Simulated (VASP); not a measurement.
Crystal: TlCl.

```
CELL_PARAMETERS angstrom
0.00000 3.21636 3.21636
3.21636 0.00000 3.21636
3.21636 3.21636 0.00000
ATOMIC_POSITIONS crystal
Tl 0.00000 0.00000 0.00000
Cl 0.50000 0.50000 0.50000
```

Base run:

```yaml
Program: VASP 6.6.1
Functional: PBEsol
Potentials_or_basis: VASP PAW PBE potentials, release 64 (Tl_d, Cl)
Cutoff: 520 eV
k_mesh: 6 × 6 × 6
Occupations: gaussian, width 0.01 eV
Spin: no spin polarisation
```

Its results: band gap on the k mesh 2.27 eV; pressure -1.0 GPa.

Task: The run is repeated on the same cell with these changes: functional from PBEsol to PBE-based screened hybrid with 75 % exact exchange; k mesh from 6 × 6 × 6 to 4 × 4 × 4. What comes out?

Result: Band gap on the k mesh 3.35 eV; pressure 0.5 GPa.

Several settings changed at once.

Caveats: some runs use coarse meshes; the PAW data sets were made with another functional, which shifts forces and pressure a little; spin-orbit coupling is left out, which moves the levels of the heavy elements.

A k mesh can miss the band edges.

Of two timed runs behind this (inputs of 2 atoms), the shorter took 37 s of wall time and the longer 25 min, on one MPI rank of AMD EPYC 7R43 (Zen 3). Of these: PBEsol single point, 37 s. Launch command: `mpirun -np 1 vasp_std > vasp.out`. The hosts were shared, so the times are rough.
